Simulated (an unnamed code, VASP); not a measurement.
## K2S: VASP beside the unnamed code

```xyz
3
Lattice="0.0000 3.7027 3.7027 3.7027 0.0000 3.7027 3.7027 3.7027 0.0000" Properties=species:S:1:pos:R:3 pbc="T T T"
K     1.8514    1.8514    1.8514
K     5.5541    5.5541    5.5541
S     0.0000    0.0000    0.0000
```

Alike in both runs: task single point; functional HSE06; k mesh 4 × 4 × 4; no spin polarisation.

|  | VASP | unnamed code |
| --- | --- | --- |
| version | VASP 6.6.1 | unnamed code |
| potentials or method | VASP PAW PBE potentials, release 64 (K_sv, S) | plane waves |
| plane-wave cutoff (eV) | 400 | 420 |
| occupations | methfessel-paxton of order 1, width 0.432 eV | cold, width 0.5 eV |
| valence electrons in the cell | 24 | 24 |

|  | VASP | unnamed code | unnamed code less VASP |
| --- | --- | --- | --- |
| gap on the k mesh at the Fermi level (eV) | 3.31 | 3.31 | +0.004 |
| pressure (GPa) | 0.2 | 0.1 | -0.03 |

The unnamed code's warnings: stress exchange threshold loose, stress scf threshold loose.

Run times:

|  | VASP | unnamed code |
| --- | --- | --- |
| wall time | not given | 8.3 s |
| run on | 1 core | 4 threads |
| processor | Intel Xeon Platinum 8375C (Ice Lake) | Arm Neoverse V1 |
| launch command | `mpirun -np 1 vasp_std > vasp.out` | `dft run input.yaml --threads 4 --pin off --max-ram 3686MiB --backend cpu --events-out ev --progress --plain --runs-dir out` |

Each run was timed once on a host shared with other jobs, which can slow it. A run may also have computed things that aren't shown. The unnamed code was a development build.
